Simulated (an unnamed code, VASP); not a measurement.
# One calculation of Te3WCl2, two programs

```xyz
6
Lattice="4.8525 0.0000 0.0000 -2.4262 4.2024 0.0000 0.0000 0.0000 8.7232" Properties=species:S:1:pos:R:3 pbc="T T T"
Te    2.4262    1.4008    4.3616
Te    0.0000    0.0000    4.3616
Te    0.0000    0.0000    0.0000
W     2.4262    1.4008    0.0000
Cl    0.0000    2.8016    1.6572
Cl    0.0000    2.8016    7.0660
```

Change from the starting cell: species swapped into the Gd2CoNi3 type (P-6m2, No. 187).

Alike in both runs: functional PBE; k mesh 12 × 12 × 6; occupations gaussian, width 0.1 eV; collinear spin.

The unnamed code relaxed the structure, and its values are those at the end. VASP's run is a single point on that final structure, the one shown.

|  | VASP | unnamed code |
| --- | --- | --- |
| version | VASP 6.6.1 | unnamed code |
| potentials or method | VASP PAW PBE potentials, release 64 (Te, W_sv, Cl) | scalar-relativistic, plane waves, PAW |
| plane-wave cutoff (eV) | 520 | 420 |
| valence electrons in the cell | 46 | 76 |

```csv
,VASP,unnamed code,unnamed code less VASP
gap on the k mesh at the Fermi level (eV),none,none,-
pressure (GPa),-0.1,0.0,+0.04
net moment per atom (μB),0.40,0.40,0.000
size of the moment on the site where the two differ most (μB),2.14,2.00,-0.140
```

Site moments also hang on the region over which each program counts them. A gap of «none» marks a metal or a gap that the smearing closes. With one functional, cell and mesh, what is left measures potentials, basis and numerics. VASP's potentials hold 46 valence electrons a cell and the unnamed code's 76, so a difference there can come from the potentials and not from the codes.

Spin-orbit coupling is off throughout.

Cost of the runs:

- unnamed code: 160 s of wall time on 1 thread of an Intel Xeon 6975P-C (Granite Rapids), started by `dft run input.yaml --threads 1 --pin off --max-ram 2560MiB --backend cpu --events-out ev --progress --plain --runs-dir out`.

Each run was timed once on a host shared with other jobs, which can slow it. The unnamed code's time covers its whole relaxation, of 2 steps. The unnamed code was a development build.
